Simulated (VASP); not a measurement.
# Al18Cl in VASP: further runs

Al18Cl is run at these levels: PBEsol; tasks: single point.

Everything below comes from runs of VASP 6.6.1. Logs are shortened: lines on timing, memory, paths and dates and some standing lists are left out, and cuts for length are marked.

## 1. The cell of the first run

The cell holds a slab with vacuum, 19 atoms: a = 12.150 Å, b = 5.728 Å, c = 15.864 Å, α = 90.00°, β = 90.00°, γ = 90.00°.

## 2. Single point, PBEsol

INCAR reads:

```
SYSTEM = Al18Cl
  ALGO = Normal
  EDIFF = 1E-6
  ENCUT = 520
  GGA = PS
  ISIF = 2
  ISMEAR = 0
  LASPH = .True.
  LCHARG = .True.
  LELF = .True.
  LREAL = Auto
  LVHAR = .True.
  LWAVE = .False.
  NBANDS = 46
  NELM = 60
  PREC = Accurate
  SIGMA = 0.05
```

KPOINTS reads:

```
k-points
0
Gamma
  2 4 1
  0 0 0
```

POSCAR reads:

```
Al18Cl
1.0
   12.1500000000      0.0000000000      0.0000000000
    0.0000000000      5.7275650000      0.0000000000
    0.0000000000      0.0000000000     15.8637820000
Al Cl
18 1
Direct
    0.0000000000      0.0000000000      0.0630367000
    0.3333333000      0.0000000000      0.0630367000
    0.6666667000      0.0000000000      0.0630367000
    0.0000000000      0.5000000000      0.0630367000
    0.3333333000      0.5000000000      0.0630367000
    0.6666667000      0.5000000000      0.0630367000
    0.1668203352      0.2495612029      0.1531382214
    0.5005533775      0.2492715848      0.1535897075
    0.8330538749      0.2494565042      0.1528146447
    0.1668782510      0.7496748249      0.1545913067
    0.5032886311      0.7502737584      0.1535271552
    0.8300494441      0.7502674742      0.1524811009
   -0.0021361041     -0.0030730925      0.2423617993
    0.3352960500     -0.0026267835      0.2428789812
    0.6673836514      0.0164236347      0.2443759425
   -0.0022946133      0.5018218098      0.2423299700
    0.3354335277      0.5012373552      0.2427783347
    0.6672816381      0.4820488733      0.2448996798
    0.6667018126      0.7486484518      0.3604510387
```

Potentials or basis: VASP PAW PBE potentials, release 64 (Al, Cl).

Started as:

```bash
> cat potpaw_PBE.64/Al/POTCAR potpaw_PBE.64/Cl/POTCAR > POTCAR
> mpirun -np 1 vasp_std > vasp.out
```

OUTCAR:

```text
SYSTEM = Al18Cl
   EDIFF = 1E-6
   ENCUT = 520
   GGA = PS
   ISIF = 2
   ISMEAR = 0
   LASPH = .True.
   LREAL = Auto
   NELM = 60
   PREC = Accurate

 ion  position               nearest neighbor table
   1  0.000  0.000  0.063-  13 2.84   9 2.86   7 2.86   4 2.86   4 2.86  10 2.88  12 2.88
   2  0.333  0.000  0.063-  14 2.85   7 2.86   5 2.86   5 2.86   8 2.87  10 2.87  11 2.89
   3  0.667  0.000  0.063-  12 2.83  11 2.84   9 2.86   8 2.86   6 2.86   6 2.86  15 2.88
   4  0.000  0.500  0.063-  16 2.84   1 2.86   1 2.86   9 2.86   7 2.87  10 2.87  12 2.89
   5  0.333  0.500  0.063-  17 2.85   7 2.86   2 2.86   2 2.86  10 2.87   8 2.87  11 2.89
   6  0.667  0.500  0.063-  12 2.83  11 2.84   9 2.86   8 2.86   3 2.86   3 2.86  18 2.89
   7  0.167  0.250  0.153-   2 2.86   5 2.86   1 2.86  10 2.86  10 2.86   4 2.87  17 2.88  14 2.88
                            13 2.88  16 2.88
   8  0.501  0.249  0.154-  15 2.82  18 2.82  17 2.85  14 2.85  11 2.86   3 2.86   6 2.86   2 2.87
                            11 2.87   5 2.87
   9  0.833  0.249  0.153-  15 2.82  18 2.82  16 2.85  13 2.85   3 2.86   6 2.86  12 2.86   1 2.86
                             4 2.86  12 2.87
  10  0.167  0.750  0.155-  13 2.86  14 2.86  17 2.86  16 2.86   7 2.86   7 2.86   5 2.87   2 2.87
                             4 2.87   1 2.88
  11  0.503  0.750  0.154-   3 2.84   6 2.84   8 2.86  14 2.86  17 2.86   8 2.87   2 2.89  15 2.89
                             5 2.89  18 2.90
  12  0.830  0.750  0.152-   3 2.83   6 2.83   9 2.86  13 2.86  16 2.86   9 2.87   1 2.88   4 2.89
                            15 2.89  18 2.90
  13  0.998  0.997  0.242-  16 2.84   1 2.84   9 2.85  10 2.86  12 2.86   7 2.88  16 2.89
  14  0.335  0.997  0.243-  17 2.84   8 2.85   2 2.85  10 2.86  11 2.86   7 2.88  17 2.89
  15  0.667  0.016  0.244-  19 2.40  18 2.67   9 2.82   8 2.82   3 2.88  12 2.89  11 2.89  18 3.06

  16  0.998  0.502  0.242-  13 2.84   4 2.84   9 2.85  10 2.86  12 2.86   7 2.88  13 2.89
  17  0.335  0.501  0.243-  14 2.84   8 2.85   5 2.85  10 2.86  11 2.86   7 2.88  14 2.89
  18  0.667  0.482  0.245-  19 2.39  15 2.67   9 2.82   8 2.82   6 2.89  12 2.90  11 2.90  15 3.06

  19  0.667  0.749  0.360-  18 2.39  15 2.40

  LATTYP: Found a simple orthorhombic cell.
 ALAT       =     5.7275650000
 B/A-ratio  =     2.1213203167
 C/A-ratio  =     2.7697253545

  Lattice vectors:

 A1 = (   0.0000000000,  -5.7275650000,   0.0000000000)
 A2 = (  12.1500000000,   0.0000000000,   0.0000000000)
 A3 = (   0.0000000000,   0.0000000000,  15.8637820000)

Analysis of symmetry for initial positions (statically):
=====================================================================
 Subroutine PRICEL returns:
 Original cell was already a primitive cell.

 Routine SETGRP: Setting up the symmetry group for a
 simple orthorhombic supercell.

 Subroutine GETGRP returns: Found  1 space group operations
 (whereof  1 operations were pure point group operations)
 out of a pool of  8 trial point group operations.

The static configuration has the point symmetry C_1 .

Analysis of symmetry for dynamics (positions and initial velocities):
=====================================================================
 Subroutine PRICEL returns:
 Original cell was already a primitive cell.

 Routine SETGRP: Setting up the symmetry group for a
 simple orthorhombic supercell.

 Subroutine GETGRP returns: Found  1 space group operations
 (whereof  1 operations were pure point group operations)
 out of a pool of  8 trial point group operations.

The dynamic configuration has the point symmetry C_1 .

 Subroutine INISYM returns: Found  1 space group operations
 (whereof  1 operations are pure point group operations),
 and found     1 'primitive' translations

----------------------------------------------------------------------------------------

                                     Primitive cell

  volume of cell :    1103.9592

  direct lattice vectors                    reciprocal lattice vectors
    12.150000000  0.000000000  0.000000000     0.082304527  0.000000000  0.000000000
     0.000000000  5.727565000  0.000000000     0.000000000  0.174594265  0.000000000
     0.000000000  0.000000000 15.863782000     0.000000000  0.000000000  0.063036671

  length of vectors
    12.150000000  5.727565000 15.863782000     0.082304527  0.174594265  0.063036671

  position of ions in fractional coordinates (direct lattice)
     0.000000000  0.000000000  0.063036700
     0.333333300  0.000000000  0.063036700
     0.666666700  0.000000000  0.063036700
     0.000000000  0.500000000  0.063036700
     0.333333300  0.500000000  0.063036700
     0.666666700  0.500000000  0.063036700
[... 11 lines left out ...]
     0.667281638  0.482048873  0.244899680
     0.666701813  0.748648452  0.360451039

  ion indices of the primitive-cell ions
   primitive index   ion index
                 1           1
                 2           2
                 3           3
                 4           4
                 5           5
                 6           6
[... 11 lines left out ...]
                18          18
                19          19

----------------------------------------------------------------------------------------

 KPOINTS: k-points

Automatic generation of k-mesh.
 Grid dimensions read from file:
 generate k-points for:    2    4    1

 Generating k-lattice:

  Cartesian coordinates                     Fractional coordinates (reciprocal lattice)
     0.041152263  0.000000000  0.000000000     0.500000000  0.000000000  0.000000000
     0.000000000  0.043648566  0.000000000     0.000000000  0.250000000  0.000000000
     0.000000000  0.000000000  0.063036671     0.000000000  0.000000000  1.000000000

  Length of vectors
     0.041152263  0.043648566  0.063036671

  Shift w.r.t. Gamma in fractional coordinates (k-lattice)
     0.000000000  0.000000000  0.000000000

 Subroutine IBZKPT returns following result:
 ===========================================

 Found      6 irreducible k-points:

 Following reciprocal coordinates:
            Coordinates               Weight
  0.000000  0.000000  0.000000      1.000000
  0.500000  0.000000  0.000000      1.000000
  0.000000  0.250000  0.000000      2.000000
  0.500000  0.250000  0.000000      2.000000
  0.000000  0.500000  0.000000      1.000000
  0.500000  0.500000  0.000000      1.000000
   k-points           NKPTS =      6   k-points in BZ     NKDIM =      6   number of bands    NBANDS=     46
   number of dos      NEDOS =    301   number of ions     NIONS =     19
   total plane-waves  NPLWV = 518400
   dimension x,y,z NGX =    90 NGY =   48 NGZ =  120
   dimension x,y,z NGXF=   180 NGYF=   96 NGZF=  240
   ions per type =              18   1
   NGX,Y,Z   is equivalent  to a cutoff of  12.31, 13.93, 12.58 a.u.
   NGXF,Y,Z  is equivalent  to a cutoff of  24.63, 27.86, 25.15 a.u.
 SYSTEM =  Al18Cl
   PREC   = accura    normal or accurate (medium, high low for compatibility)
   ISTART =      0    job   : 0-new  1-cont  2-samecut
   ICHARG =      2    charge: 1-file 2-atom 10-const
   ISPIN  =      1    spin polarized calculation?
   LNONCOLLINEAR =      F non collinear calculations
   LSORBIT =      F    spin-orbit coupling
   LASPH  =      T    aspherical Exc in radial PAW
   ENCUT  =  520.0 eV  38.22 Ry    6.18 a.u.  22.59 10.65 29.50*2*pi/ulx,y,z
   NELM   =     60;   NELMIN=  2; NELMDL= -5     # of ELM steps
   EDIFF  = 0.1E-05   stopping-criterion for ELM
   LREAL  =      T    real-space projection
   EDIFFG = 0.1E-04   stopping-criterion for IOM
   NSW    =      0    number of steps for IOM
   IBRION =     -1    ionic relax: 0-MD 1-quasi-New 2-CG
   NFREE  =      0    steps in history (QN), initial steepest desc. (CG)
   ISIF   =      2    stress and relaxation
   ISYM   =      2    0-nonsym 1-usesym 2-fastsym
   POTIM  = 0.5000    time-step for ionic-motion
   TEBEG  =    0.0;   TEEND  =   0.0 temperature during run
   PSTRESS=    0.0 pullay stress
   NELECT =      61.0000    total number of electrons
   NUPDOWN=      -1.0000    fix difference up-down
   EMIN   =  10.00;   EMAX   =-10.00  energy-range for DOS
   EFERMI =   0.00;   METHOD = LEGACY
   ISMEAR =     0;   SIGMA  =   0.05  broadening in eV -4-tet -1-fermi 0-gaus
   EFERMI_NEDOS =   21; number of points for ismear=-14 and -15
   IALGO  =     38    algorithm
   IMIX   =      4    mixing-type and parameters
     AMIX     =   0.40;   BMIX     =  1.00
     AMIX_MAG =   1.60;   BMIX_MAG =  1.00
  volume/ion in A,a.u.               =      58.10       392.10
  Fermi-wavevector in a.u.,A,eV,Ry     =   0.623544  1.178327  5.290042  0.388807
  Thomas-Fermi vector in A             =   1.683788
   LORBIT       =      0    0 simple, 1 ext, 2 COOP (PROOUT), +10 PAW based schemes
   GGA     = PS    functional components
   LHFCALC =     F    Hartree Fock is set to
   AEXX    =    0.0000 exact exchange contribution
   IVDW    =     0    specifies the selected vdW correction
   LEPSILON=     F    determine dielectric tensor
   LRPA    =     F    only Hartree local field effects (RPA)
 non-spin polarized calculation
 Gauss-broadening in eV      SIGMA  =   0.05
  energy-cutoff  :      520.00
  volume of cell :     1103.96
 maximum number of plane-waves:     29758
   NGX = 45   NGY = 21   NGZ = 59

 number of electron      61.0000002 magnetization

 Free energy of the ion-electron system (eV)
  ---------------------------------------------------
  ext. energy  EPLUGINS =         0.00000000
  ---------------------------------------------------
  free energy    TOTEN  =       -68.02423320 eV

  energy without entropy =      -68.01594053  energy(sigma->0) =      -68.02008687

 E-fermi :  -0.6813     XC(G=0):  -4.2214

 val. band max:       -0.6854496119   @ k =   0.5000   0.5000   0.0000
 cond. band min:      -0.6764932549   @ k =   0.5000   0.0000   0.0000
 fundamental gap:      0.0089563570
 Fermi energy:        -0.6813473760

 k-point     1 :       0.0000    0.0000    0.0000
  band No.  band energies     occupation
      1     -17.2138      2.00000
      2     -10.3529      2.00000
      3      -9.4082      2.00000
      4      -9.3742      2.00000
      5      -7.1047      2.00000
      6      -6.5418      2.00000
[... 259 lines left out ...]
     41       1.7098      0.00000
     42       1.7793      0.00000
 [bands above 42 left out]

------------------------ aborting loop because EDIFF is reached ----------------------------------------

  FORCE on cell =-STRESS in cart. coord.  units (eV):
  Direction    XX          YY          ZZ          XY          YZ          ZX
  --------------------------------------------------------------------------------------
  -------------------------------------------------------------------------------------
  Total      -12.5279346    -26.5917841      0.1123214      0.0048739      0.0329036     -0.0215420
  in kB      -18.1818062    -38.5926873      0.1630122      0.0070735      0.0477531     -0.0312639
  external PRESSURE =     -18.8704937 kB  Pullay stress =       0.0000000 kB

 VOLUME and BASIS-vectors are now :
 -----------------------------------------------------------------------------
  energy-cutoff  :      520.00
  volume of cell :     1103.96
      direct lattice vectors                 reciprocal lattice vectors
    12.150000000  0.000000000  0.000000000     0.082304527  0.000000000  0.000000000
     0.000000000  5.727565000  0.000000000     0.000000000  0.174594265  0.000000000
     0.000000000  0.000000000 15.863782000     0.000000000  0.000000000  0.063036671

 POSITION                                       TOTAL-FORCE (eV/Angst)
 -----------------------------------------------------------------------------------
      0.00000      0.00000      1.00000        -0.049325     -0.047433      0.006307
      4.05000      0.00000      1.00000         0.072384     -0.045242      0.026586
      8.10000      0.00000      1.00000        -0.013503      0.375750     -0.072764
      0.00000      2.86378      1.00000        -0.051865      0.043729      0.009792
      4.05000      2.86378      1.00000         0.075556      0.040908      0.029591
      8.10000      2.86378      1.00000        -0.014094     -0.376341     -0.051630
[... 11 lines left out ...]
      8.10747      2.76097      3.88504        -0.007342      0.002705     -0.015815
      8.10043      4.28793      5.71812         0.005286      0.001699      0.010334
 -----------------------------------------------------------------------------------
    total drift:                               -0.003273      0.001137     -0.014314

  FREE ENERGIE OF THE ION-ELECTRON SYSTEM (eV)
  ---------------------------------------------------
  free  energy   TOTEN  =       -68.0242332013 eV

  energy  without entropy=      -68.0159405292  energy(sigma->0) =      -68.02008687
```

Run time: 16 min. Hardware: 1 thread of Intel Xeon Platinum 8488C (Sapphire Rapids), shared host; peak memory 1 GiB.

Results:

- Free energy: -68.0242 eV
- Largest force: 0.383 eV/Å
- Band gap on the k mesh: zero (an odd number of electrons rules out a gap without spin polarisation)

Forces on the atoms (eV/Å):
```
Al  -0.049 -0.047  0.006
Al   0.072 -0.045  0.027
Al  -0.014  0.376 -0.073
Al  -0.052  0.044  0.010
Al   0.076  0.041  0.030
Al  -0.014 -0.376 -0.052
Al  -0.011  0.004  0.000
Al  -0.015  0.021 -0.006
Al   0.016  0.017  0.006
Al  -0.010 -0.005  0.003
Al  -0.010 -0.023 -0.015
Al   0.015 -0.021  0.018
Al   0.004  0.001  0.016
Al  -0.001 -0.010  0.000
Al  -0.008  0.001  0.021
Al   0.004  0.003  0.015
Al   0.000  0.017  0.000
Al  -0.007  0.003 -0.016
Cl   0.005  0.002  0.010
```

Levels at points of the mesh, in eV from the Fermi level:
| k point | band 26 | band 27 | band 28 | band 29 | band 30 | band 31 | band 32 | band 33 | band 34 | band 35 |
| --- | --- | --- | --- | --- | --- | --- | --- | --- | --- | --- |
| (0.00, 0.00, 0.00) | -1.43 | -1.39 | -1.35 | -1.12 | -1.05 | -1.01 | -0.60 | -0.33 | -0.07 | 0.06 |
| (0.50, 0.00, 0.00) | -1.41 | -1.24 | -1.02 | -0.90 | -0.28 | 0.00 | 0.25 | 0.37 | 0.38 | 0.45 |
| (0.00, 0.50, 0.00) | -0.71 | -0.57 | -0.50 | -0.43 | -0.36 | -0.31 | 0.14 | 0.21 | 0.94 | 1.08 |
| (0.50, 0.50, 0.00) | -0.88 | -0.79 | -0.50 | 0.00 | 0.42 | 0.43 | 0.44 | 0.50 | 0.62 | 0.96 |

Caveat: there is no dipole correction, which matters where the two faces differ; the PAW data sets were made with another functional, which shifts forces and pressure a little.

(Continued in part 2 of 2.)

The gap in the log of VASP goes by the Fermi energy; the results here count the filled bands.